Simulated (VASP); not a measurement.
A run of VASP 6.6.1:

File POSCAR:

```
CdGa15N15
1.0
    6.4372426918      0.0000000000      0.0000000000
   -3.2186213459      5.5748157015      0.0000000000
    0.0000000000      0.0000000000     10.4870679887
Ga N Cd
15 15 1
Direct
    0.3427382522      0.1704378135      0.2462929482
    0.1585771187      0.3367616365      0.5010164433
    0.3333226515      0.1673158669      0.7530282969
    0.1673616601      0.3369525051      0.9992609375
    0.3417231184      0.6699291189      0.2487886445
    0.1572502219      0.8165385619      0.5023724012
    0.3369283251      0.6680053882      0.7492884525
    0.1674454419      0.8364857131      0.9997056439
    0.8412081983      0.1662334449      0.2490875410
    0.8297201128      0.1676483999      0.7488783394
    0.6685714596      0.3375190764      0.9981153581
    0.8410393668      0.6726198662      0.2509950263
    0.6785395388      0.8379560821      0.4989733904
    0.8304798942      0.6636577590      0.7492955024
    0.6682652757      0.8370269903      0.9989403484
    0.1753116265      0.3373818898      0.1885349714
    0.3327589794      0.1691062381      0.9412702824
    0.1650755052      0.3329266333      0.6887767180
    0.3418533509      0.6694660458      0.4378722733
    0.1741579810      0.8368097057      0.1892587125
    0.3344376563      0.6699399259      0.9380750370
    0.1667904743      0.8346029097      0.6893864470
    0.8428446590      0.1616586609      0.4336830066
    0.6762020866      0.3375717574      0.1884758118
    0.8352692301      0.1698183787      0.9389372056
    0.6618652936      0.3324199661      0.6967702890
    0.8443014745      0.6831433126      0.4336333907
    0.6714362787      0.8349831483      0.1861718612
    0.8355373503      0.6709683948      0.9392919109
    0.6682776827      0.8348728930      0.6882756339
    0.5859092371      0.2910712505      0.4861296062
```

Contents of INCAR.step1:

```
ALGO = Normal ; EDIFF = 1E-4
ENCUT = 520 ; GGA = PE
ISMEAR = -1 ; LASPH = T
LCHARG = F ; LREAL = Auto
LWAVE = T ; NBANDS = 162
NELM = 100 ; PREC = Accurate
SIGMA = 0.01
```

INCAR.step2

```
ALGO = Normal ; EDIFF = 1E-6
ENCUT = 520 ; ISIF = 2
ISMEAR = -1 ; ISTART = 1
LASPH = T ; LCHARG = T
LELF = T ; LMIXTAU = T
LREAL = Auto ; LVHAR = T
LWAVE = F ; METAGGA = R2SCAN
NBANDS = 162 ; NELM = 100
PREC = Accurate ; SIGMA = 0.01
```

Contents of KPOINTS:

```
Automatic mesh
0
Gamma
  1 1 1
  0.25 0.25 0.25
```

Potentials or basis: VASP PAW PBE potentials, release 64 (Ga_d, N, Cd).

Launch:

```console
$ cat potpaw_PBE.64/Ga_d/POTCAR potpaw_PBE.64/N/POTCAR potpaw_PBE.64/Cd/POTCAR > POTCAR
$ cp INCAR.step1 INCAR
$ mpirun -np 1 vasp_std > vasp.out
$ cp INCAR.step2 INCAR
$ mpirun -np 1 vasp_std > vasp.out
```

Hardware: 1 thread of Intel(R) Xeon(R) 6975P-C (Granite Rapids), with other jobs on the host.

How long does it take, and how much memory?

Wall time 21 min on 1 thread of Intel(R) Xeon(R) 6975P-C (Granite Rapids) (shared host), peak memory 0.62 GiB. Counts: k points 6.
